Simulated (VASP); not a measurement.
Crystal: CoO.

```
CELL_PARAMETERS angstrom
3.19765 0.00000 0.00000
-1.59882 2.76924 0.00000
0.00000 0.00000 5.22871
ATOMIC_POSITIONS crystal
Co 0.00000 0.00000 0.00347
Co 0.33333 0.66667 0.50336
O 0.00000 0.00000 0.37161
O 0.33333 0.66667 0.87156
```

```yaml
Program: VASP 6.6.1
Task: relaxation of cell and atoms
Functional: PBEsol
Dispersion: D3(BJ)
Potentials_or_basis: VASP PAW PBE potentials, release 64 (Co, O)
Cutoff: 600 eV
k_mesh: 9 × 9 × 5
Occupations: methfessel-paxton, width 0.05 eV
Spin: collinear spin, ferromagnetic start
Starting_moments: "[2.5, 2.5, 0.0, 0.0] μB"
```

At the start: pressure -10.0 GPa; volume 11.58 Å³/atom.

**Question.** How do energy, volume and symmetry change on relaxing?

**Answer.** Over 34 steps the energy falls by 66.7 meV/atom and the volume is 10.15 Å³/atom (-12.3 %); space group P6_3mc (No. 186, to 0.1 Å) before and after; moment 3.86 μB per cell.

The path:
| step | energy change (eV) | largest force (eV/Å) | pressure (GPa) | volume (Å³) |
| --- | --- | --- | --- | --- |
| 1 | 0.0000 | 0.2587 | -10.01 | 46.30 |
| 2 | -0.1554 | 0.0237 | -0.89 | 41.62 |
| 3 | -0.1665 | 0.1322 | -0.85 | 40.62 |
| 4 | 0.0163 | 0.4681 | 10.69 | 38.67 |
| 5 | -0.1673 | 0.1550 | -0.04 | 40.44 |
| 6 | -0.1672 | 0.1718 | 0.57 | 40.33 |
| 7 | -0.1848 | 0.2831 | 2.22 | 40.08 |
| 8 | -0.1651 | 0.3374 | 36.73 | 39.66 |
| 9 | -0.1882 | 0.3272 | 3.15 | 40.01 |
| 10 | -0.1907 | 0.3703 | 11.49 | 39.84 |
| 11 | -0.1914 | 0.3641 | 6.48 | 39.91 |
| 12 | -0.1971 | 0.3593 | 4.76 | 39.97 |
| 13 | -0.2100 | 0.3233 | 1.33 | 40.14 |
| 14 | -0.2215 | 0.2671 | -2.39 | 40.48 |
| 15 | -0.2220 | 0.2718 | -3.01 | 40.54 |
| 16 | -0.2275 | 0.2573 | -2.91 | 40.48 |
| 17 | -0.2446 | 0.3773 | 4.80 | 40.30 |
| 18 | -0.1710 | 0.1411 | 12.81 | 39.92 |
| 19 | -0.2399 | 0.3430 | 24.70 | 40.17 |
| 20 | -0.2464 | 0.3656 | 7.72 | 40.27 |
| 21 | -0.2466 | 0.3648 | 10.57 | 40.25 |
| 22 | -0.2473 | 0.3599 | 11.25 | 40.25 |
| 23 | -0.2490 | 0.3349 | 13.44 | 40.25 |
| 24 | -0.2495 | 0.2541 | 18.64 | 40.25 |
| 25 | -0.2528 | 0.2108 | 16.45 | 40.28 |
| 26 | -0.2598 | 0.1628 | 10.56 | 40.38 |
| 27 | -0.2656 | 0.0613 | 1.61 | 40.58 |
| 28 | -0.2659 | 0.0097 | 3.34 | 40.54 |
| 29 | -0.2659 | 0.0073 | 3.06 | 40.54 |
| 30 | -0.2662 | 0.0084 | 2.61 | 40.55 |
| 31 | -0.2667 | 0.0410 | 1.43 | 40.56 |
| 32 | -0.2667 | 0.0474 | 1.24 | 40.56 |
| 33 | -0.2668 | 0.0369 | 0.86 | 40.57 |
| 34 | -0.2668 | 0.0121 | 0.01 | 40.59 |

Final structure:
```cif
data_structure
_symmetry_space_group_name_H-M 'P 1'
_symmetry_Int_Tables_number 1
_cell_length_a 2.9222
_cell_length_b 2.9222
_cell_length_c 5.4884
_cell_angle_alpha 90.000
_cell_angle_beta 90.000
_cell_angle_gamma 120.000
_cell_volume 40.59
loop_
_atom_site_label
_atom_site_type_symbol
_atom_site_fract_x
_atom_site_fract_y
_atom_site_fract_z
_atom_site_occupancy
Co1 Co 0.00000 0.00000 0.01762 1
Co2 Co 0.33333 0.66667 0.51769 1
O1 O 0.00000 0.00000 0.35731 1
O2 O 0.33333 0.66667 0.85738 1
```

Caveat: the PAW data sets were made with another functional, which shifts forces and pressure a little.

Cost: the PBEsol+D3(BJ) cell relaxation behind this (4 atoms in its input) needed 61 min of wall time on one MPI rank of virtual AMD Turin. Command: `mpirun -np 1 vasp_std > vasp.out`. The host was shared, so the time is rough.
